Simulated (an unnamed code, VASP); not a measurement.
## One calculation of PtS2, two programs

The input INCAR:

```
SYSTEM = PtS2
ALGO = Normal
DIPOL = 0.5 0.5 0.401
EDIFF = 1E-6
ENCUT = 400
GGA = PE
GGA_COMPAT = .FALSE.
IDIPOL = 3
ISIF = 2
ISMEAR = 0
IVDW = 13
LASPH = .TRUE.
LCHARG = .TRUE.
LDIPOL = .TRUE.
LELF = .TRUE.
LREAL = .FALSE.
LVACPOTAV = .TRUE.
LVHAR = .TRUE.
LWAVE = .FALSE.
NBANDS = 18
NELM = 120
NELMDL = -8
PREC = Accurate
SIGMA = 0.04
```

Contents of KPOINTS:

```
k-points
0
G
  12 12 1
  0 0 0
```

Contents of POSCAR:

```
PtS2
1.0
    3.5523661720      0.0000000000      0.0000000000
   -1.7761830860      3.0764393485      0.0000000000
    0.0000000000      0.0000000000     22.0600000000
S Pt
2 1
Direct
    0.3333333333      0.6666666667      0.3446906073
    0.6666666667      0.3333333333      0.4566717705
    0.0000000000      0.0000000000      0.4008572910
```

Input for the unnamed code:

```yaml
crystal:
  lattice:
    - [3.552366172, 0.0, 0.0]
    - [-1.776183086, 3.0764393485, 0.0]
    - [0.0, 0.0, 22.06]
  atoms:
    - { symbol: S, position: [0.3333333333, 0.6666666667, 0.3446906073] }
    - { symbol: Pt, position: [0.0, 0.0, 0.400857291] }
    - { symbol: S, position: [0.6666666667, 0.3333333333, 0.4566717705] }
basis:
  ecutwfc: 420
kpoints:
  mp_grid: { grid: [12, 12, 1] }
hamiltonian:
  xc: pbe
  dispersion: d4
  pseudopotentials: { kind: paw, paw: { folder: soft_1 } }
scf:
  occupations: { method: gaussian, width: 0.04 }
  n_extra_bands: 7
  max_iter: 160
output:
  forces: true
  eigenvalues: true
  write_density: true
  write_potential: true
  elf: true
  volumetric_format: npy
efield:
  axis: 3
  dipole_correction: true
```

Alike in both runs: task single point; functional PBE; dispersion D4; k mesh 12 × 12 × 1; occupations gaussian, width 0.04 eV; no spin polarisation.

```csv
,VASP,unnamed code
version,VASP 6.6.1,unnamed code
potentials or method,"VASP PAW PBE potentials, release 64 (S, Pt), cutoff 400 eV","scalar-relativistic, plane waves, PAW"
valence electrons in the cell,22,30
```

|  | VASP | unnamed code | unnamed code less VASP |
| --- | --- | --- | --- |
| gap on the k mesh at the Fermi level (eV) | 1.81 | 1.80 | -0.006 |
| least direct gap on the mesh (eV) | 1.96 | 1.95 | -0.007 |
| rms of the force components (eV/Å) | 0.041 | 0.030 | -0.0113 |

VASP's potentials hold 22 valence electrons a cell and the unnamed code's 30, so a difference there can come from the potentials and not from the codes.

Neither program's run includes spin-orbit coupling.

How long it took:

- unnamed code: 4.4 s of wall time on 2 threads of an Intel Xeon 6975P-C (Granite Rapids), started by `dft run input.yaml --threads 2 --pin off --max-ram 5120MiB --backend cpu --events-out ev --progress --plain --runs-dir out`.

Each time is that of a single run on a host shared with other jobs, which can slow it. A time includes anything else that the run computed. The unnamed code was a development build.
